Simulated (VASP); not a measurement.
Here is a VASP 6.6.1 calculation.

Contents of INCAR:

```
PREC     = Accurate       # precision mode
ENCUT    = 520            # plane-wave cutoff, eV
EDIFF    = 1E-6           # SCF threshold, eV
ISMEAR   = 0              # smearing method
SIGMA    = 0.1            # smearing width, eV
LREAL    = F              # projectors in reciprocal space
LASPH    = T              # aspherical terms in the spheres
NELM     = 150            # most SCF steps
ALGO     = Normal         # electronic algorithm
ISIF     = 2              # what is computed and relaxed
LWAVE    = F              # write WAVECAR
LCHARG   = F              # write CHGCAR
ISPIN    = 2              # spin polarisation
MAGMOM   = 2.79 0.75      # initial moments
LORBIT   = 11             # projections on sites
LMAXMIX  = 4              # l up to which the mixer works
GGA      = PS             # functional
NBANDS   = 20             # bands
```

Contents of KPOINTS:

```
Automatic mesh
0
Gamma
  16 16 12
```

The input POSCAR:

```
FeNi
1.0
    2.4776903742      0.0000000000      0.0000000000
    0.0000000000      2.4776903742      0.0000000000
    0.0000000000      0.0000000000      3.4976050090
Fe Ni
1 1
Direct
    0.0000000000      0.0000000000      0.0000000000
    0.5000000000      0.5000000000      0.5000000000
```

Potentials or basis: VASP PAW PBE potentials, release 64 (Fe, Ni).

The run is started by

```bash
$ cat potpaw_PBE.64/Fe/POTCAR potpaw_PBE.64/Ni/POTCAR > POTCAR
$ mpirun -np 1 vasp_std > vasp.out
```

Problem. Predict the pressure.

Solution. 0.9 GPa.

Problem. Predict the site moments.

Solution. Fe +2.54; Ni +0.62 μB.

Problem. What does it give for the net moment?

Solution. 3.17 μB per cell.

Stress tensor (GPa, compression positive):
```
0.14 0.00 0.00
0.00 0.14 0.00
0.00 0.00 2.32
```

Caveat: the cell differs from its parent crystal (uniaxial strain along c: -1.0 %, then relaxed in part); the PAW data sets were made with another functional, which shifts forces and pressure a little.

Timing: the PBEsol single point behind this (2 atoms in its input) took 2.7 min of wall time on one MPI rank of Intel Xeon Platinum 8488C (Sapphire Rapids). The host was shared, so the time is rough.
